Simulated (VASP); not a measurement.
# Pr2SbSe2 (P4/mmm) in VASP: further runs

The runs below take Pr2SbSe2 through single point, with PBE.

All numbers are computed with VASP 6.6.1; they aren't measurements. Logs are shortened: lines on timing, memory, paths and dates and some standing lists are left out, and cuts for length are marked.

**1. The cell of the first run**

It takes space group P4/mmm (No. 123, tetragonal). The conventional cell has a = 3.930 Å, b = 3.930 Å, c = 10.215 Å, α = 90.00°, β = 90.00°, γ = 90.00°. Pr (site symmetry 4mm) has 4 Se at 3.02 Å and 4 Sb at 3.49 Å and 4 Pr at 3.93 Å within 4.0 Å. Sb (site symmetry 4/mmm) has 2 Se at 3.30 Å and 8 Pr at 3.49 Å and 4 Sb at 3.93 Å within 4.3 Å. Se (site symmetry 4mm) has 4 Pr at 3.02 Å and 1 Sb at 3.30 Å and 5 Se at 3.61 to 3.93 Å within 4.0 Å.

The cell was built from a structure type or drawn by symmetry, and may not be a known phase.

**2. Single point, PBE**

Input file INCAR:

```
SYSTEM = Pr2SbSe2
PREC = Accurate
ENCUT = 500
EDIFF = 1E-6
ISMEAR = 0
SIGMA = 0.1
LREAL = .False.
LASPH = .True.
NELM = 200
ALGO = Normal
ISIF = 2
LWAVE = .False.
LCHARG = .True.
GGA = PE
LELF = .True.
LVHAR = .True.
NBANDS = 28
GGA_COMPAT = .False.
LMAXMIX = 6
```

Input file KPOINTS:

```
Automatic mesh
0
Gamma
  4 4 4
  0 0 0
```

Input file POSCAR:

```
Pr2SbSe2
1.0
    3.9301056746      0.0000000000      0.0000000000
    0.0000000000      3.9301056746      0.0000000000
    0.0000000000      0.0000000000     10.2152111702
Pr Sb Se
2 1 2
Direct
    0.5000000000      0.5000000000      0.7929339529
    0.5000000000      0.5000000000      0.2070660471
    0.0000000000      0.0000000000      0.0000000000
    0.0000000000      0.0000000000      0.3233628777
    0.0000000000      0.0000000000      0.6766371223
```

Potentials or basis: VASP PAW PBE potentials, release 64 (Pr_3, Sb, Se), 4f in core.

Started as:

```console
cat potpaw_PBE.64/Pr_3/POTCAR potpaw_PBE.64/Sb/POTCAR potpaw_PBE.64/Se/POTCAR > POTCAR
mpirun -np 1 vasp_std > vasp.out
```

OUTCAR:

```text
SYSTEM = Pr2SbSe2
   PREC = Accurate
   ENCUT = 500
   EDIFF = 1E-6
   ISMEAR = 0
   LREAL = .False.
   LASPH = .True.
   NELM = 200
   ISIF = 2
   GGA = PE

 ion  position               nearest neighbor table
   1  0.500  0.500  0.793-   5 3.02   5 3.02   5 3.02   5 3.02   3 3.49   3 3.49   3 3.49   3 3.49

   2  0.500  0.500  0.207-   4 3.02   4 3.02   4 3.02   4 3.02   3 3.49   3 3.49   3 3.49   3 3.49

   3  0.000  0.000  0.000-   1 3.49   2 3.49   1 3.49   2 3.49   1 3.49   2 3.49   1 3.49   2 3.49

   4  0.000  0.000  0.323-   2 3.02   2 3.02   2 3.02   2 3.02
   5  0.000  0.000  0.677-   1 3.02   1 3.02   1 3.02   1 3.02

  LATTYP: Found a simple tetragonal cell.
 ALAT       =     3.9301056746
 C/A-ratio  =     2.5992204831

  Lattice vectors:

 A1 = (   3.9301056746,   0.0000000000,   0.0000000000)
 A2 = (   0.0000000000,   3.9301056746,   0.0000000000)
 A3 = (   0.0000000000,   0.0000000000,  10.2152111702)

Analysis of symmetry for initial positions (statically):
=====================================================================
 Subroutine PRICEL returns:
 Original cell was already a primitive cell.

 Routine SETGRP: Setting up the symmetry group for a
 simple tetragonal supercell.

 Subroutine GETGRP returns: Found 16 space group operations
 (whereof 16 operations were pure point group operations)
 out of a pool of 16 trial point group operations.

The static configuration has the point symmetry D_4h.

Analysis of symmetry for dynamics (positions and initial velocities):
=====================================================================
 Subroutine PRICEL returns:
 Original cell was already a primitive cell.

 Routine SETGRP: Setting up the symmetry group for a
 simple tetragonal supercell.

 Subroutine GETGRP returns: Found 16 space group operations
 (whereof 16 operations were pure point group operations)
 out of a pool of 16 trial point group operations.

The dynamic configuration has the point symmetry D_4h.

 Subroutine INISYM returns: Found 16 space group operations
 (whereof 16 operations are pure point group operations),
 and found     1 'primitive' translations

----------------------------------------------------------------------------------------

                                     Primitive cell

  volume of cell :     157.7814

  direct lattice vectors                    reciprocal lattice vectors
     3.930105675  0.000000000  0.000000000     0.254446084  0.000000000  0.000000000
     0.000000000  3.930105675  0.000000000     0.000000000  0.254446084  0.000000000
     0.000000000  0.000000000 10.215211170     0.000000000  0.000000000  0.097893228

  length of vectors
     3.930105675  3.930105675 10.215211170     0.254446084  0.254446084  0.097893228

  position of ions in fractional coordinates (direct lattice)
     0.500000000  0.500000000  0.792933953
     0.500000000  0.500000000  0.207066047
     0.000000000  0.000000000  0.000000000
     0.000000000  0.000000000  0.323362878
     0.000000000  0.000000000  0.676637122

  ion indices of the primitive-cell ions
   primitive index   ion index
                 1           1
                 2           2
                 3           3
                 4           4
                 5           5

----------------------------------------------------------------------------------------

 KPOINTS: Automatic mesh

Automatic generation of k-mesh.
 Grid dimensions read from file:
 generate k-points for:    4    4    4

 Generating k-lattice:

  Cartesian coordinates                     Fractional coordinates (reciprocal lattice)
     0.063611521  0.000000000  0.000000000     0.250000000  0.000000000  0.000000000
     0.000000000  0.063611521  0.000000000     0.000000000  0.250000000  0.000000000
     0.000000000  0.000000000  0.024473307     0.000000000  0.000000000  0.250000000

  Length of vectors
     0.063611521  0.063611521  0.024473307

  Shift w.r.t. Gamma in fractional coordinates (k-lattice)
     0.000000000  0.000000000  0.000000000

 Subroutine IBZKPT returns following result:
 ===========================================

 Found     18 irreducible k-points:

 Following reciprocal coordinates:
            Coordinates               Weight
  0.000000  0.000000  0.000000      1.000000
  0.250000  0.000000  0.000000      4.000000
  0.500000  0.000000  0.000000      2.000000
  0.250000  0.250000  0.000000      4.000000
  0.500000  0.250000  0.000000      4.000000
  0.500000  0.500000  0.000000      1.000000
[... 10 lines left out ...]
  0.500000  0.250000  0.500000      4.000000
  0.500000  0.500000  0.500000      1.000000
   k-points           NKPTS =     18   k-points in BZ     NKDIM =     18   number of bands    NBANDS=     28
   number of dos      NEDOS =    301   number of ions     NIONS =      5
   total plane-waves  NPLWV =  72000
   dimension x,y,z NGX =    30 NGY =   30 NGZ =   80
   dimension x,y,z NGXF=    60 NGYF=   60 NGZF=  160
   ions per type =               2   1   2
   NGX,Y,Z   is equivalent  to a cutoff of  12.69, 12.69, 13.02 a.u.
   NGXF,Y,Z  is equivalent  to a cutoff of  25.38, 25.38, 26.04 a.u.
 SYSTEM =  Pr2SbSe2
   PREC   = accura    normal or accurate (medium, high low for compatibility)
   ISTART =      0    job   : 0-new  1-cont  2-samecut
   ICHARG =      2    charge: 1-file 2-atom 10-const
   ISPIN  =      1    spin polarized calculation?
   LNONCOLLINEAR =      F non collinear calculations
   LSORBIT =      F    spin-orbit coupling
   LASPH  =      T    aspherical Exc in radial PAW
   ENCUT  =  500.0 eV  36.75 Ry    6.06 a.u.   7.17  7.17 18.62*2*pi/ulx,y,z
   NELM   =    200;   NELMIN=  2; NELMDL= -5     # of ELM steps
   EDIFF  = 0.1E-05   stopping-criterion for ELM
   LREAL  =      F    real-space projection
   EDIFFG = 0.1E-04   stopping-criterion for IOM
   NSW    =      0    number of steps for IOM
   IBRION =     -1    ionic relax: 0-MD 1-quasi-New 2-CG
   NFREE  =      0    steps in history (QN), initial steepest desc. (CG)
   ISIF   =      2    stress and relaxation
   ISYM   =      2    0-nonsym 1-usesym 2-fastsym
   POTIM  = 0.5000    time-step for ionic-motion
   TEBEG  =    0.0;   TEEND  =   0.0 temperature during run
   PSTRESS=    0.0 pullay stress
   NELECT =      39.0000    total number of electrons
   NUPDOWN=      -1.0000    fix difference up-down
   EMIN   =  10.00;   EMAX   =-10.00  energy-range for DOS
   EFERMI =   0.00;   METHOD = LEGACY
   ISMEAR =     0;   SIGMA  =   0.10  broadening in eV -4-tet -1-fermi 0-gaus
   EFERMI_NEDOS =   21; number of points for ismear=-14 and -15
   IALGO  =     38    algorithm
   IMIX   =      4    mixing-type and parameters
     AMIX     =   0.40;   BMIX     =  1.00
     AMIX_MAG =   1.60;   BMIX_MAG =  1.00
  volume/ion in A,a.u.               =      31.56       212.95
  Fermi-wavevector in a.u.,A,eV,Ry     =   1.027412  1.941526 14.361962  1.055574
  Thomas-Fermi vector in A             =   2.161355
   LORBIT       =      0    0 simple, 1 ext, 2 COOP (PROOUT), +10 PAW based schemes
   GGA     = PE    functional components
   LHFCALC =     F    Hartree Fock is set to
   AEXX    =    0.0000 exact exchange contribution
   IVDW    =     0    specifies the selected vdW correction
   LEPSILON=     F    determine dielectric tensor
   LRPA    =     F    only Hartree local field effects (RPA)
 non-spin polarized calculation
 Gauss-broadening in eV      SIGMA  =   0.10
  energy-cutoff  :      500.00
  volume of cell :      157.78
 maximum number of plane-waves:      4036
 NGX is ok and might be reduce to    30
   NGX = 15   NGY = 15   NGZ = 37

 number of electron      39.0000000 magnetization

 Free energy of the ion-electron system (eV)
  ---------------------------------------------------
  ext. energy  EPLUGINS =         0.00000000
  ---------------------------------------------------
  free energy    TOTEN  =       -26.88350959 eV

  energy without entropy =      -26.87020663  energy(sigma->0) =      -26.87685811

 E-fermi :   4.0916     XC(G=0):  -9.0860

 val. band max:        3.9855377251   @ k =   0.2500   0.0000   0.5000
 cond. band min:       4.1031672257   @ k =   0.2500   0.2500   0.2500
 fundamental gap:      0.1176295006
 Fermi energy:         4.0915815207

 k-point     1 :       0.0000    0.0000    0.0000
  band No.  band energies     occupation
      1     -32.9039      2.00000
      2     -32.8994      2.00000
      3     -15.0348      2.00000
      4     -14.9269      2.00000
      5     -14.6916      2.00000
      6     -14.6916      2.00000
[... 20 lines left out ...]
     27       7.3673      0.00000
     28       7.3675      0.00000

 k-point     2 :       0.2500    0.0000    0.0000
  band No.  band energies     occupation
      1     -32.8917      2.00000
      2     -32.8873      2.00000
      3     -15.0009      2.00000
      4     -14.9519      2.00000
      5     -14.9422      2.00000
      6     -14.8718      2.00000
[... 20 lines left out ...]
     27       7.0342      0.00000
     28       7.8373      0.00000

 k-point     3 :       0.5000    0.0000    0.0000
  band No.  band energies     occupation
      1     -32.8794      2.00000
      2     -32.8751      2.00000
      3     -15.1932      2.00000
      4     -15.1679      2.00000
      5     -14.9431      2.00000
      6     -14.8507      2.00000
[... 20 lines left out ...]
     27       7.7370      0.00000
     28       7.9348      0.00000

 k-point     4 :       0.2500    0.2500    0.0000
  band No.  band energies     occupation
      1     -32.8798      2.00000
      2     -32.8756      2.00000
      3     -14.9647      2.00000
      4     -14.9270      2.00000
      5     -14.9179      2.00000
      6     -14.8613      2.00000
[... 392 lines left out ...]
     27       7.5074      0.00000
     28       8.0382      0.00000

 k-point    17 :       0.5000    0.2500    0.5000
  band No.  band energies     occupation
      1     -32.8679      2.00000
      2     -32.8638      2.00000
      3     -15.1103      2.00000
      4     -15.0907      2.00000
      5     -14.9141      2.00000
      6     -14.8387      2.00000
[... 20 lines left out ...]
     27       8.1954      0.00000
     28       8.2244      0.00000

 k-point    18 :       0.5000    0.5000    0.5000
  band No.  band energies     occupation
      1     -32.8564      2.00000
      2     -32.8524      2.00000
      3     -15.0250      2.00000
      4     -15.0250      2.00000
      5     -15.0085      2.00000
      6     -15.0085      2.00000
[... 20 lines left out ...]
     27       8.9320      0.00000
     28       9.3568      0.00000

------------------------ aborting loop because EDIFF is reached ----------------------------------------

  FORCE on cell =-STRESS in cart. coord.  units (eV):
  Direction    XX          YY          ZZ          XY          YZ          ZX
  --------------------------------------------------------------------------------------
  -------------------------------------------------------------------------------------
  Total        0.2900345      0.2900345     -0.0345840      0.0000000      0.0000000      0.0000000
  in kB        2.9451299      2.9451299     -0.3511798      0.0000000      0.0000000      0.0000000
  external PRESSURE =       1.8463600 kB  Pullay stress =       0.0000000 kB

 VOLUME and BASIS-vectors are now :
 -----------------------------------------------------------------------------
  energy-cutoff  :      500.00
  volume of cell :      157.78
      direct lattice vectors                 reciprocal lattice vectors
     3.930105675  0.000000000  0.000000000     0.254446084  0.000000000  0.000000000
     0.000000000  3.930105675  0.000000000     0.000000000  0.254446084  0.000000000
     0.000000000  0.000000000 10.215211170     0.000000000  0.000000000  0.097893228

 POSITION                                       TOTAL-FORCE (eV/Angst)
 -----------------------------------------------------------------------------------
      1.96505      1.96505      8.09999         0.000000     -0.000000      0.009842
      1.96505      1.96505      2.11522        -0.000000     -0.000000     -0.009842
      0.00000      0.00000      0.00000         0.000000      0.000000      0.000000
      0.00000      0.00000      3.30322         0.000000      0.000000      0.000262
      0.00000      0.00000      6.91199         0.000000      0.000000     -0.000262
 -----------------------------------------------------------------------------------
    total drift:                                0.000000      0.000000     -0.000000

  FREE ENERGIE OF THE ION-ELECTRON SYSTEM (eV)
  ---------------------------------------------------
  free  energy   TOTEN  =       -26.8835095928 eV

  energy  without entropy=      -26.8702066310  energy(sigma->0) =      -26.87685811
```

Run time: 47 s. Hardware: 1 thread of Intel Xeon 6975P-C (Granite Rapids), shared host; peak memory 0.29 GiB.

What came out:

```yaml
Free_energy: -26.8835 eV
Pressure: 0.2 GPa
Largest_force: 0.010 eV/Å
Band_gap_on_the_k_mesh: zero (an odd number of electrons rules out a gap without spin polarisation)
```

Forces in eV/Å, atoms in the order of the input:
```
Pr   0.000  0.000  0.010
Pr   0.000  0.000 -0.010
Sb   0.000  0.000  0.000
Se   0.000  0.000  0.000
Se   0.000  0.000  0.000
```

Levels at points of the mesh, in eV from the Fermi level:
```
           k point  band 17  band 18  band 19  band 20  band 21  band 22
(0.00, 0.00, 0.00)    -1.83    -0.97    -0.75    -0.21    -0.21     0.33
(0.50, 0.00, 0.00)    -2.61    -2.61     0.17     0.22     0.87     1.02
(0.50, 0.50, 0.00)    -2.87    -2.87    -2.74     0.26     1.57     1.78
(0.00, 0.00, 0.50)    -1.86    -0.96    -0.76    -0.64    -0.21    -0.21
(0.50, 0.00, 0.50)    -2.70    -1.36    -0.75     0.44     0.68     0.92
(0.50, 0.50, 0.50)    -2.80    -2.80    -1.73     0.38     0.68     1.78
```

Caveat: the k points lie up to 0.40 Å⁻¹ apart, too coarse for converged energies and pressures of a metal; spin-orbit coupling is left out, which moves the levels of the heavy elements; this functional lacks dispersion, which binds the layers, so the pressure and a relaxed spacing across them are unreliable; the 4f electrons are frozen in the core, so they carry no moment and show no levels; the run has no spin polarisation. Spin polarisation is off, so any magnetic state and its effect on volume and gap are missing.

**3. Single point, PBE**

This run uses another cell than the first one, of 34.56 Å³/atom.

INCAR: that of step 2 with these lines changed.

```diff
@@ -12,6 +12,4 @@
 LWAVE = .False.
-LCHARG = .True.
+LCHARG = .False.
 GGA = PE
-LELF = .True.
-LVHAR = .True.
 NBANDS = 28
```

KPOINTS is that of step 2.

Input file POSCAR:

```
Pr2SbSe2
1.0
    4.9515587500      0.0000000000      0.0000000000
    0.0000000000      4.9515587500      0.0000000000
    0.0000000000      0.0000000000      7.0472456600
Pr Sb Se
2 1 2
Direct
    0.5000000000      0.5000000000      0.7616805500
    0.5000000000      0.5000000000      0.2383194500
    0.0000000000      0.0000000000      0.0000000000
    0.0000000000      0.0000000000      0.2800140400
    0.0000000000      0.0000000000      0.7199859600
```

Potentials or basis: VASP PAW PBE potentials, release 64 (Pr_3, Sb, Se), 4f in core.

Started as:

```console
cat potpaw_PBE.64/Pr_3/POTCAR potpaw_PBE.64/Sb/POTCAR potpaw_PBE.64/Se/POTCAR > POTCAR
mpirun -np 1 vasp_std > vasp.out
```

Wall time 30 s (1 thread of Intel Xeon 6975P-C (Granite Rapids), shared host); peak memory 0.29 GiB.

Results (log left out):

| Quantity | Value |
| --- | --- |
| Free energy | -12.9530 eV |
| Pressure | 18.4 GPa |
| Largest force | 19.367 eV/Å |
| Band gap on the k mesh | zero (an odd number of electrons rules out a gap without spin polarisation) |

Forces on the atoms (eV/Å):
```
Pr    0.000   0.000   0.546
Pr    0.000   0.000  -0.546
Sb    0.000   0.000   0.000
Se    0.000   0.000  19.367
Se    0.000   0.000 -19.367
```

Stress tensor (GPa, compression positive):
```
-8.56  0.00  0.00
 0.00 -8.56  0.00
 0.00  0.00 72.34
```

Levels at points of the mesh, in eV from the Fermi level:
```csv
k point,band 17,band 18,band 19,band 20,band 21,band 22
"(0.00, 0.00, 0.00)",-2.42,-1.27,-1.27,-1.20,-0.35,0.09
"(0.50, 0.00, 0.00)",-1.39,-1.14,-0.84,-0.16,-0.09,-0.01
"(0.50, 0.50, 0.00)",-2.33,-2.33,-1.40,-0.04,0.86,1.06
"(0.00, 0.00, 0.50)",-1.07,-0.88,-0.46,-0.43,-0.32,-0.32
"(0.50, 0.00, 0.50)",-0.68,-0.25,0.48,0.55,0.61,0.77
"(0.50, 0.50, 0.50)",-1.17,-1.17,0.40,0.52,0.52,0.69
```

Caveat: the cell stands under pressure; spin-orbit coupling is left out, which moves the levels of the heavy elements; the 4f electrons are frozen in the core, so they carry no moment and show no levels; the run has no spin polarisation; forces of over 1 eV/Å act on the atoms, so gaps and moduli don't describe the material at rest. Spin polarisation is off, so any magnetic state and its effect on volume and gap are missing.
